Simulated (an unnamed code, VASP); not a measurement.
# SiC3: VASP beside the unnamed code

```
CELL_PARAMETERS angstrom
2.67209 0.00000 0.00000
-1.33605 2.31410 0.00000
0.00000 0.00000 8.67445
ATOMIC_POSITIONS crystal
Si 0.33333 0.66667 0.50000
C 0.33333 0.66667 0.00000
C 0.66667 0.33333 0.25000
C 0.66667 0.33333 0.75000
```

Alike in both runs: task relaxation of cell and atoms; functional PBE; k mesh 6 × 6 × 2; occupations gaussian, width 0.1 eV; no spin polarisation.

|  | VASP | unnamed code |
| --- | --- | --- |
| version | VASP 6.6.1 | unnamed code |
| potentials or method | VASP PAW PBE potentials, release 64 (Si, C_h), cutoff 910 eV | scalar-relativistic, plane waves, PAW |
| valence electrons in the cell | 16 | 16 |

|  | VASP | unnamed code | unnamed code less VASP |
| --- | --- | --- | --- |
| gap on the k mesh at the Fermi level, each at its own relaxed structure (eV) | none | none | - |
| relaxed volume (Å³/atom) | 7.56 | 9.00 | +1.439 |
| relaxed cell length with the largest relative difference (Å) | 4.696 | 6.564 | +1.8674 |

A gap of «none» marks a metal or a gap that the smearing closes. One of these differences is far larger than is usual between the two programs; its cause wasn't traced.

The k mesh is coarse, so the values compare programs but aren't converged. Noted on VASP's run: the cutoff is short for stress, so the pressure is rough; the volume moved by over 15 %.

Run times:

|  | VASP | unnamed code |
| --- | --- | --- |
| wall time | not given | 27 s |
| run on | 1 core | 1 thread |
| processor | AMD EPYC 7R43 (Zen 3) | Intel Xeon at 2.7 GHz |
| launch command | `mpirun -np 1 vasp_std > vasp.out` | `dft run input.yaml --threads 1 --pin off --max-ram 2560MiB --backend cpu --events-out ev --progress --plain --runs-dir out` |

Each time is that of a single run on a shared host, so it is rough. The unnamed code's time covers its whole relaxation, of 16 steps. The unnamed code was a development build.
